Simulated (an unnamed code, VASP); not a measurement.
Li in VASP and in the unnamed code

```
Li
1.0
     0.00000    2.09190    2.09190
     2.09190    0.00000    2.09190
     2.09190    2.09190    0.00000
Li
1
Direct
  0.00000 0.00000 0.00000
```

Change from the starting cell: strain -0.050 along x and y, -0.050 along z, atoms carried along.

Alike in both runs: task single point; functional r2SCAN; k mesh 18 × 18 × 18; occupations gaussian, width 0.15 eV; no spin polarisation.

```csv
,VASP,unnamed code
version,VASP 6.6.1,unnamed code
potentials or method,"VASP PAW PBE potentials, release 64 (Li_sv)","scalar-relativistic, plane waves, PAW"
plane-wave cutoff (eV),830,500
valence electrons in the cell,3,3
```

|  | VASP | unnamed code | unnamed code less VASP |
| --- | --- | --- | --- |
| gap on the k mesh at the Fermi level (eV) | none | none | - |
| pressure (GPa) | 2.0 | 2.2 | +0.23 |

VASP's potentials were made for PBE, not for r2SCAN. A gap of «none» marks a metal or a gap that the smearing closes.
